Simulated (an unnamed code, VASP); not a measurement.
## One calculation of BAs, two programs

The input POSCAR:

```
BAs
1.0
    3.3751406870      0.0000000000      0.0000000000
   -1.6875703435      2.9229575763      0.0000000000
    0.0000000000      0.0000000000     16.0000000000
B As
1 1
Direct
    0.3333333333      0.6666666667      0.5000000000
    0.6666666667      0.3333333333      0.5000000000
```

The input INCAR.step1:

```
SYSTEM = BAs
PREC     = Accurate       ! precision mode
ENCUT    = 460            ! plane-wave cutoff, eV
ISMEAR   = 0              ! smearing method
SIGMA    = 0.03           ! smearing width, eV
LREAL    = .FALSE.        ! projectors in reciprocal space
LASPH    = .TRUE.         ! aspherical terms in the spheres
NELM     = 120            ! most SCF steps
LDIPOL   = .TRUE.       
IDIPOL   = 3            
DIPOL    = 0.5 0.5 0.500
NBANDS   = 11             ! bands
GGA      = PE             ! functional
ALGO     = Normal         ! electronic algorithm
EDIFF    = 1E-5           ! SCF threshold, eV
LWAVE    = .TRUE.         ! write WAVECAR
LCHARG   = .FALSE.        ! write CHGCAR
GGA_COMPAT= .FALSE.      
NELMDL   = -8
```

The input INCAR.step2:

```
SYSTEM = BAs
PREC     = Accurate       ! precision mode
ENCUT    = 460            ! plane-wave cutoff, eV
EDIFF    = 1E-6           ! SCF threshold, eV
ISMEAR   = 0              ! smearing method
SIGMA    = 0.03           ! smearing width, eV
LREAL    = .FALSE.        ! projectors in reciprocal space
LASPH    = .TRUE.         ! aspherical terms in the spheres
NELM     = 120            ! most SCF steps
ALGO     = Normal         ! electronic algorithm
ISIF     = 2              ! what is computed and relaxed
LWAVE    = .FALSE.        ! write WAVECAR
LCHARG   = .TRUE.         ! write CHGCAR
LDIPOL   = .TRUE.       
IDIPOL   = 3            
DIPOL    = 0.5 0.5 0.500
METAGGA  = R2SCAN         ! meta-GGA
LMIXTAU  = .TRUE.       
LELF     = .TRUE.         ! ELF
LVHAR    = .TRUE.       
LVACPOTAV= .TRUE.       
NBANDS   = 11             ! bands
ISTART   = 1            
GGA_COMPAT= .FALSE.
```

Contents of KPOINTS:

```
Automatic mesh
0
G
  12 12 1
  0 0 0
```

Input for the unnamed code:

```yaml
crystal:
  lattice:
    - [3.375140687, 0.0, 0.0]
    - [-1.6875703435, 2.9229575763, 0.0]
    - [0.0, 0.0, 16.0]
  atoms:
    - { symbol: B, position: [0.3333333333, 0.6666666667, 0.5] }
    - { symbol: As, position: [0.6666666667, 0.3333333333, 0.5] }
basis:
  ecutwfc: 500
kpoints:
  mp_grid: { grid: [12, 12, 1] }
hamiltonian:
  xc: r2scan
  pseudopotentials: { kind: paw, paw: { folder: soft_1 } }
scf:
  occupations: { method: gaussian, width: 0.03 }
  n_extra_bands: 6
  max_iter: 160
output:
  forces: true
  eigenvalues: true
  write_density: true
  write_potential: true
  elf: true
  volumetric_format: npy
efield:
  axis: 3
  dipole_correction: true
```

Alike in both runs: task single point; functional r2SCAN; k mesh 12 × 12 × 1; occupations gaussian, width 0.03 eV; no spin polarisation.

|  | VASP | unnamed code |
| --- | --- | --- |
| version | VASP 6.6.1 | unnamed code |
| potentials or method | VASP PAW PBE potentials, release 64 (B, As) | scalar-relativistic, plane waves, PAW |
| plane-wave cutoff (eV) | 460 | 500 |
| valence electrons in the cell | 8 | 18 |

|  | VASP | unnamed code | unnamed code less VASP |
| --- | --- | --- | --- |
| gap on the k mesh at the Fermi level (eV) | 0.99 | 0.99 | -0.002 |
| least direct gap on the mesh (eV) | 0.99 | 0.99 | -0.002 |

VASP's potentials were made for PBE, not for r2SCAN. VASP's potentials hold 8 valence electrons a cell and the unnamed code's 18, so a difference there can come from the potentials and not from the codes. The unnamed code's warnings: xc potential rough in thin density.

How long it took:

- unnamed code: 2.2 s of wall time on 4 threads of an Intel Xeon 6975P-C (Granite Rapids), started by `dft run input.yaml --threads 4 --pin off --max-ram 10240MiB --backend cpu --events-out ev --progress --plain --runs-dir out`.

Each run was timed once on a shared host, so it is rough. A time includes anything else that the run computed. The unnamed code was a development build. These times show the scale of the cost.
